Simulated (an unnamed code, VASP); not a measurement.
Zn4SiN: VASP beside the unnamed code

```
Zn Si N
1.0
     0.00000    3.35564    3.35564
     3.35564    0.00000    3.35564
     3.35564    3.35564    0.00000
Zn Si N
4 1 1
Direct
  0.37480 0.37480 0.87559
  0.87559 0.37480 0.37480
  0.37480 0.37480 0.37480
  0.37480 0.87559 0.37480
  0.00000 0.00000 0.00000
  0.75000 0.75000 0.75000
```

Change from the starting cell: species swapped into the ErInCu4 type (F-43m, No. 216).

Alike in both runs: task relaxation of cell and atoms; functional PBE; k mesh 4 × 4 × 4; occupations gaussian, width 0.1 eV; collinear spin.

```csv
,VASP,unnamed code
version,VASP 6.6.1,unnamed code
potentials or method,"VASP PAW PBE potentials, release 64 (Zn, Si, N), cutoff 600 eV","scalar-relativistic, plane waves, PAW"
valence electrons in the cell,57,57
```

```csv
,VASP,unnamed code,unnamed code less VASP
"gap on the k mesh at the Fermi level, each at its own relaxed structure (eV)",none,none,-
net moment per atom (μB),0.19,0.19,0.000
size of the moment on the site where the two differ most (μB),0.86,1.15,+0.297
relaxed volume (Å³/atom),14.75,14.65,-0.105
relaxed length of the cell vector where the two differ most in proportion (Å),5.003,4.991,-0.0119
```

Site moments also hang on the region over which each program counts them. A gap of «none» marks a metal or a gap that the smearing closes.

The k mesh is coarse, so the values compare programs but aren't converged. Noted on VASP's run: the volume moved by over 15 %.

Wall times: PBE cell relaxation in the unnamed code, 15 s on one thread of Intel Xeon 6975P-C (Granite Rapids). Each time covers all that its run computed. The hosts were shared, so the times are rough. The unnamed code was a development build.
